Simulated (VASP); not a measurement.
A run of VASP 6.6.1:

Contents of INCAR:

```
  ALGO = Normal
  EDIFF = 1E-8
  ENCUT = 400
  GGA_COMPAT = False
  ISIF = 2
  ISMEAR = -1
  LASPH = True
  LCHARG = False
  LEFG = True
  LREAL = False
  LWAVE = False
  NBANDS = 18
  NELM = 120
  PREC = Accurate
  SIGMA = 0.05
```

The input KPOINTS:

```
k-points
0
Gamma
  10 10 10
```

File POSCAR:

```
ScPt
1.0
    3.3027000000      0.0000000000      0.0000000000
    0.0000000000      3.3027000000      0.0000000000
    0.0000000000      0.0000000000      3.2700000000
Sc Pt
1 1
Direct
    0.5000000000      0.5000000000      0.5000000000
    0.0000000000      0.0000000000      0.0000000000
```

Potentials or basis: VASP PAW LDA potentials, release 64 (Sc_sv, Pt).

Launch:

```sh
$ cat potpaw_LDA.64/Sc_sv/POTCAR potpaw_LDA.64/Pt/POTCAR > POTCAR
$ mpirun -np 1 vasp_std > vasp.out
```

Hardware: 1 thread of Intel Xeon 8481C (shared host).

Question: Estimate the wall time of this run.

Answer: Run time: 66 s on 1 thread of Intel Xeon 8481C, with other jobs on the host, peak memory 0.17 GiB. Counts: scf iterations 15, k points 126.
